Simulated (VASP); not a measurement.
System: TePdS, a slab with vacuum.

```
CELL_PARAMETERS angstrom
3.76218 0.00000 0.00000
-1.88109 3.25814 0.00000
0.00000 0.00000 30.17986
ATOMIC_POSITIONS crystal
Pd 0.00000 0.00000 0.30111
S 0.33333 0.66667 0.34055
Te 0.66667 0.33333 0.25298
```

Base run:

| Quantity | Value |
| --- | --- |
| Program | VASP 6.6.1 |
| Functional | r2SCAN |
| Potentials or basis | VASP PAW PBE potentials, release 64 (Pd, S, Te) |
| Cutoff | 520 eV |
| k mesh | 12 × 12 × 1 |
| Occupations | gaussian, width 0.01 eV |
| Spin | no spin polarisation |

Its results: band gap on the k mesh 0.50 eV (least direct gap 1.12 eV); largest force 0.013 eV/Å.

The run is repeated on the same cell with these changes: functional from r2SCAN to PBE; occupations from gaussian, width 0.01 eV to fermi-dirac, width 0.02 eV. What comes out?

Band gap on the k mesh 0.39 eV (least direct gap 0.98 eV); largest force 0.169 eV/Å.

Caveats: spin-orbit coupling is left out, which moves the levels of the heavy elements; the PAW data sets were made with another functional, which shifts forces and pressure a little (at least some runs).

A k mesh can miss the band edges.

Wall-clock times with 3 atoms in the input: PBE single point, 2.4 min; r2SCAN single point, 9.1 min. They ran on one MPI rank of Intel Xeon 6975P-C (Granite Rapids). Launch command: `mpirun -np 1 vasp_std > vasp.out`. Each time covers all that its run computed. The hosts were shared with other jobs, which can slow a run.
